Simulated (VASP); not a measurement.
Input of a VASP 6.6.1 run:

File INCAR:

```
SYSTEM = Se
PREC = Accurate ; ENCUT = 600
EDIFF = 1E-6 ; ISMEAR = 0
SIGMA = 0.05 ; LREAL = .FALSE.
LASPH = .TRUE. ; NELM = 100
ALGO = Normal ; ISIF = 3
LWAVE = .FALSE. ; LCHARG = .FALSE.
GGA = PE ; IBRION = 2
NSW = 50 ; EDIFFG = -0.01
```

Contents of KPOINTS:

```
regular mesh
0
G
  12 12 8
  0 0 0
```

POSCAR

```
Se
1.0
    4.5215357485      0.0000000000      0.0000000000
   -2.2607678742      3.9157648223      0.0000000000
    0.0000000000      0.0000000000      5.0447134452
Se
3
Direct
    0.2188008803      0.0000000000      0.8333333333
    0.0000000000      0.2188008803      0.1666666667
    0.7811991197      0.7811991197      0.5000000000
```

Potentials or basis: VASP PAW PBE potentials, release 64 (Se).

Run with:

```bash
$ cat potpaw_PBE.64/Se/POTCAR > POTCAR
$ mpirun -np 1 vasp_std > vasp.out
```

**Question.** What does it give for the relaxed volume?

**Answer.** 29.81 Å³/atom.

**Question.** What does it give for the band gap on the k mesh?

**Answer.** 1.02 eV (least direct gap 1.23 eV).

**Question.** What does it give for the relaxed cell?

**Answer.** a = 4.523 Å, b = 4.523 Å, c = 5.048 Å, α = 90.00°, β = 90.00°, γ = 120.00°.

Forces on the atoms (eV/Å):
```
Se   0.003  0.000  0.000
Se  -0.001  0.003  0.000
Se  -0.001 -0.003  0.000
```

A k mesh can miss the band edges.

Cost: the PBE cell relaxation behind this (3 atoms in its input) took 95 s on one MPI rank of Intel Xeon 6975P-C (Granite Rapids). The host was shared with other jobs, which can slow a run.
